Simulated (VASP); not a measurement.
# BeSe3 (P6/mmm) in VASP: single point with PBE

Aim: the single point of BeSe3 with PBE.

Everything below comes from runs of VASP 6.6.1. Logs are shortened: lines on timing, memory, paths and dates and some standing lists are left out, and cuts for length are marked.

### Step 1. The cell of the first run

It takes space group P6/mmm (No. 191, hexagonal). The conventional cell has a = 5.490 Å, b = 5.490 Å, c = 3.256 Å, α = 90.00°, β = 90.00°, γ = 120.00°. Be (site symmetry 6/mmm) has 6 Se at 2.74 Å and 2 Be at 3.26 Å within 3.6 Å. Within 3.6 Å of Se (site symmetry mmm) lie 6 Se at 2.74 to 3.26 Å and 2 Be at 2.74 Å.

The cell was generated, and may not be a known phase.

### Step 2. Single point, PBE

The input, INCAR:

```
  PREC = Accurate
  ENCUT = 600
  EDIFF = 1E-6
  ISMEAR = 0
  SIGMA = 0.2
  LREAL = F
  LASPH = T
  NELM = 120
  ALGO = Normal
  ISIF = 2
  LWAVE = F
  LCHARG = F
  GGA = PE
  NBANDS = 18
  GGA_COMPAT = F
```

The input, KPOINTS:

```
Automatic mesh
0
Gamma
  5 5 4
```

The input, POSCAR:

```
BeSe3
1.0
    5.4896150559     -0.0000000032      0.0000000000
   -2.7448075252      4.7541460970      0.0000000000
    0.0000000000      0.0000000000      3.2564697068
Be Se
1 3
Direct
    0.0000000000      0.0000000000      0.0000000000
    0.5000000000      0.0000000000      0.0000000000
    0.0000000000      0.5000000000      0.0000000000
    0.5000000000      0.5000000000      0.0000000000
```

Potentials or basis: VASP PAW PBE potentials, release 64 (Be, Se).

Launch:

```sh
cat potpaw_PBE.64/Be/POTCAR potpaw_PBE.64/Se/POTCAR > POTCAR
mpirun -np 1 vasp_std > vasp.out
```

OUTCAR:

```text
PREC = Accurate
   ENCUT = 600
   EDIFF = 1E-6
   ISMEAR = 0
   LREAL = F
   LASPH = T
   NELM = 120
   ISIF = 2
   GGA = PE

 ion  position               nearest neighbor table
   1  0.000  0.000  0.000-
   2  0.500  0.000  0.000-   3 2.74   3 2.74   4 2.74   4 2.74
   3  0.000  0.500  0.000-   2 2.74   2 2.74   4 2.74   4 2.74
   4  0.500  0.500  0.000-   3 2.74   3 2.74   2 2.74   2 2.74

  LATTYP: Found a hexagonal cell.
 ALAT       =     5.4896150559
 C/A-ratio  =     0.5932054750

  Lattice vectors:

 A1 = (   5.4896150559,  -0.0000000032,   0.0000000000)
 A2 = (  -2.7448075252,   4.7541460970,   0.0000000000)
 A3 = (   0.0000000000,   0.0000000000,   3.2564697068)

Analysis of symmetry for initial positions (statically):
=====================================================================
 Subroutine PRICEL returns:
 Original cell was already a primitive cell.

 Routine SETGRP: Setting up the symmetry group for a
 hexagonal supercell.

 Subroutine GETGRP returns: Found 24 space group operations
 (whereof 24 operations were pure point group operations)
 out of a pool of 24 trial point group operations.

The static configuration has the point symmetry D_6h.

Analysis of symmetry for dynamics (positions and initial velocities):
=====================================================================
 Subroutine PRICEL returns:
 Original cell was already a primitive cell.

 Routine SETGRP: Setting up the symmetry group for a
 hexagonal supercell.

 Subroutine GETGRP returns: Found 24 space group operations
 (whereof 24 operations were pure point group operations)
 out of a pool of 24 trial point group operations.

The dynamic configuration has the point symmetry D_6h.

 Subroutine INISYM returns: Found 24 space group operations
 (whereof 24 operations are pure point group operations),
 and found     1 'primitive' translations

----------------------------------------------------------------------------------------

                                     Primitive cell

  volume of cell :      84.9888

  direct lattice vectors                    reciprocal lattice vectors
     5.489615056 -0.000000003  0.000000000     0.182162135  0.105171358  0.000000000
    -2.744807525  4.754146097  0.000000000     0.000000000  0.210342716  0.000000000
     0.000000000  0.000000000  3.256469707     0.000000000  0.000000000  0.307081008

  length of vectors
     5.489615056  5.489615056  3.256469707     0.210342716  0.210342716  0.307081008

  position of ions in fractional coordinates (direct lattice)
     0.000000000  0.000000000  0.000000000
     0.500000000  0.000000000  0.000000000
     0.000000000  0.500000000  0.000000000
     0.500000000  0.500000000  0.000000000

  ion indices of the primitive-cell ions
   primitive index   ion index
                 1           1
                 2           2
                 3           3
                 4           4

----------------------------------------------------------------------------------------

 KPOINTS: Automatic mesh

Automatic generation of k-mesh.
 Grid dimensions read from file:
 generate k-points for:    5    5    4

 Generating k-lattice:

  Cartesian coordinates                     Fractional coordinates (reciprocal lattice)
     0.036432427  0.021034272  0.000000000     0.200000000  0.000000000  0.000000000
     0.000000000  0.042068543  0.000000000     0.000000000  0.200000000  0.000000000
     0.000000000  0.000000000  0.076770252     0.000000000  0.000000000  0.250000000

  Length of vectors
     0.042068543  0.042068543  0.076770252

  Shift w.r.t. Gamma in fractional coordinates (k-lattice)
     0.000000000  0.000000000  0.000000000

 Subroutine IBZKPT returns following result:
 ===========================================

 Found     15 irreducible k-points:

 Following reciprocal coordinates:
            Coordinates               Weight
  0.000000  0.000000  0.000000      1.000000
  0.200000  0.000000  0.000000      6.000000
  0.400000  0.000000  0.000000      6.000000
  0.200000  0.200000  0.000000      6.000000
  0.400000  0.200000  0.000000      6.000000
  0.000000  0.000000  0.250000      2.000000
  0.200000  0.000000  0.250000     12.000000
  0.400000  0.000000  0.250000     12.000000
  0.200000  0.200000  0.250000     12.000000
  0.400000  0.200000  0.250000     12.000000
  0.000000  0.000000  0.500000      1.000000
  0.200000  0.000000  0.500000      6.000000
  0.400000  0.000000  0.500000      6.000000
  0.200000  0.200000  0.500000      6.000000
  0.400000  0.200000  0.500000      6.000000
   k-points           NKPTS =     15   k-points in BZ     NKDIM =     15   number of bands    NBANDS=     18
   number of dos      NEDOS =    301   number of ions     NIONS =      4
   total plane-waves  NPLWV =  64512
   dimension x,y,z NGX =    48 NGY =   48 NGZ =   28
   dimension x,y,z NGXF=    96 NGYF=   96 NGZF=   56
   ions per type =               1   3
   NGX,Y,Z   is equivalent  to a cutoff of  14.54, 14.54, 14.29 a.u.
   NGXF,Y,Z  is equivalent  to a cutoff of  29.07, 29.07, 28.59 a.u.
 SYSTEM =  unknown system
   PREC   = accura    normal or accurate (medium, high low for compatibility)
   ISTART =      0    job   : 0-new  1-cont  2-samecut
   ICHARG =      2    charge: 1-file 2-atom 10-const
   ISPIN  =      1    spin polarized calculation?
   LNONCOLLINEAR =      F non collinear calculations
   LSORBIT =      F    spin-orbit coupling
   LASPH  =      T    aspherical Exc in radial PAW
   ENCUT  =  600.0 eV  44.10 Ry    6.64 a.u.  10.96 10.96  6.50*2*pi/ulx,y,z
   NELM   =    120;   NELMIN=  2; NELMDL= -5     # of ELM steps
   EDIFF  = 0.1E-05   stopping-criterion for ELM
   LREAL  =      F    real-space projection
   EDIFFG = 0.1E-04   stopping-criterion for IOM
   NSW    =      0    number of steps for IOM
   IBRION =     -1    ionic relax: 0-MD 1-quasi-New 2-CG
   NFREE  =      0    steps in history (QN), initial steepest desc. (CG)
   ISIF   =      2    stress and relaxation
   ISYM   =      2    0-nonsym 1-usesym 2-fastsym
   POTIM  = 0.5000    time-step for ionic-motion
   TEBEG  =    0.0;   TEEND  =   0.0 temperature during run
   PSTRESS=    0.0 pullay stress
   NELECT =      20.0000    total number of electrons
   NUPDOWN=      -1.0000    fix difference up-down
   EMIN   =  10.00;   EMAX   =-10.00  energy-range for DOS
   EFERMI =   0.00;   METHOD = LEGACY
   ISMEAR =     0;   SIGMA  =   0.20  broadening in eV -4-tet -1-fermi 0-gaus
   EFERMI_NEDOS =   21; number of points for ismear=-14 and -15
   IALGO  =     38    algorithm
   IMIX   =      4    mixing-type and parameters
     AMIX     =   0.40;   BMIX     =  1.00
     AMIX_MAG =   1.60;   BMIX_MAG =  1.00
  volume/ion in A,a.u.               =      21.25       143.38
  Fermi-wavevector in a.u.,A,eV,Ry     =   1.010720  1.909985 13.899108  1.021556
  Thomas-Fermi vector in A             =   2.143727
   LORBIT       =      0    0 simple, 1 ext, 2 COOP (PROOUT), +10 PAW based schemes
   GGA     = PE    functional components
   LHFCALC =     F    Hartree Fock is set to
   AEXX    =    0.0000 exact exchange contribution
   IVDW    =     0    specifies the selected vdW correction
   LEPSILON=     F    determine dielectric tensor
   LRPA    =     F    only Hartree local field effects (RPA)
 non-spin polarized calculation
 Gauss-broadening in eV      SIGMA  =   0.20
  energy-cutoff  :      600.00
  volume of cell :       84.99
 maximum number of plane-waves:      2855
 NGX is ok and might be reduce to    48

 number of electron      20.0000003 magnetization

 Free energy of the ion-electron system (eV)
  ---------------------------------------------------
  ext. energy  EPLUGINS =         0.00000000
  ---------------------------------------------------
  free energy    TOTEN  =       -11.88601529 eV

  energy without entropy =      -11.86716600  energy(sigma->0) =      -11.87659064

 E-fermi :   4.0584     XC(G=0):  -9.5390

 val. band max:        3.8809394894   @ k =   0.4000   0.2000   0.0000
 cond. band min:       4.1811966258   @ k =   0.2000   0.2000   0.2500
 fundamental gap:      0.3002571364
 Fermi energy:         4.0584069531

 k-point     1 :       0.0000    0.0000    0.0000
  band No.  band energies     occupation
      1     -11.6216      2.00000
      2      -7.9964      2.00000
      3      -7.9964      2.00000
      4      -3.2014      2.00000
      5      -1.8017      2.00000
      6      -1.8017      2.00000
[... 10 lines left out ...]
     17      11.3344      0.00000
     18      12.8249      0.00000

 k-point     2 :       0.2000    0.0000    0.0000
  band No.  band energies     occupation
      1     -11.4299      2.00000
      2      -8.5929      2.00000
      3      -8.0708      2.00000
      4      -2.6006      2.00000
      5      -1.7339      2.00000
      6      -1.2795      2.00000
[... 10 lines left out ...]
     17      10.8295      0.00000
     18      12.9584      0.00000

 k-point     3 :       0.4000    0.0000    0.0000
  band No.  band energies     occupation
      1     -10.9302      2.00000
      2      -9.5867      2.00000
      3      -8.1824      2.00000
      4      -2.6183      2.00000
      5      -0.0451      2.00000
      6       0.0921      2.00000
[... 10 lines left out ...]
     17      10.3432      0.00000
     18      11.7931      0.00000

 k-point     4 :       0.2000    0.2000    0.0000
  band No.  band energies     occupation
      1     -11.0677      2.00000
      2      -9.3330      2.00000
      3      -8.2155      2.00000
      4      -1.9062      2.00000
      5      -1.7609      2.00000
      6       0.2367      2.00000
[... 186 lines left out ...]
      4      -1.6147      2.00000
      5      -1.0729      2.00000
      6       0.1512      2.00000
[... 10 lines left out ...]
     17      10.1533      0.00000
     18      10.8571      0.00000

 k-point    14 :       0.2000    0.2000    0.5000
  band No.  band energies     occupation
      1     -10.2441      2.00000
      2      -8.5261      2.00000
      3      -7.4016      2.00000
      4      -1.2432      2.00000
      5      -0.9846      2.00000
      6      -0.7972      2.00000
[... 10 lines left out ...]
     17      10.3330      0.00000
     18      10.5666      0.00000

 k-point    15 :       0.4000    0.2000    0.5000
  band No.  band energies     occupation
      1      -9.7836      2.00000
      2      -9.1799      2.00000
      3      -7.4911      2.00000
      4      -0.9555      2.00000
      5      -0.6950      2.00000
      6      -0.1786      2.00000
[... 10 lines left out ...]
     17       9.8156      0.00000
     18      11.2402      0.00000

------------------------ aborting loop because EDIFF is reached ----------------------------------------

  FORCE on cell =-STRESS in cart. coord.  units (eV):
  Direction    XX          YY          ZZ          XY          YZ          ZX
  --------------------------------------------------------------------------------------
  -------------------------------------------------------------------------------------
  Total       -0.0222765     -0.0222765     -0.3930692      0.0000000      0.0000000      0.0000000
  in kB       -0.4199478     -0.4199478     -7.4099998      0.0000000      0.0000000      0.0000000
  external PRESSURE =      -2.7499651 kB  Pullay stress =       0.0000000 kB

 VOLUME and BASIS-vectors are now :
 -----------------------------------------------------------------------------
  energy-cutoff  :      600.00
  volume of cell :       84.99
      direct lattice vectors                 reciprocal lattice vectors
     5.489615056 -0.000000003  0.000000000     0.182162135  0.105171358  0.000000000
    -2.744807525  4.754146097  0.000000000     0.000000000  0.210342716  0.000000000
     0.000000000  0.000000000  3.256469707     0.000000000  0.000000000  0.307081008

 POSITION                                       TOTAL-FORCE (eV/Angst)
 -----------------------------------------------------------------------------------
      0.00000      0.00000      0.00000         0.000000      0.000000      0.000000
      2.74481     -0.00000      0.00000         0.000000      0.000000      0.000000
     -1.37240      2.37707      0.00000         0.000000      0.000000      0.000000
      1.37240      2.37707      0.00000        -0.000000      0.000000      0.000000
 -----------------------------------------------------------------------------------
    total drift:                               -0.000000      0.000000      0.000000

  FREE ENERGIE OF THE ION-ELECTRON SYSTEM (eV)
  ---------------------------------------------------
  free  energy   TOTEN  =       -11.8860152853 eV

  energy  without entropy=      -11.8671659960  energy(sigma->0) =      -11.87659064
```

Wall time 19 s (1 thread of Intel Xeon (Emerald Rapids), shared host); peak memory 0.24 GiB.

Results:

```
Free energy            : -11.8860 eV
Pressure               : -0.3 GPa
Band gap on the k mesh : zero (bands 10 and 11 overlap by 2.44 eV)
```

Caveat: the k points lie up to 0.48 Å⁻¹ apart, too coarse for converged energies and pressures of a metal; this functional lacks dispersion, which binds layers or chains, so the pressure and a relaxed spacing across them are unreliable.

The gap in the log of VASP goes by the Fermi energy; the results here count the filled bands.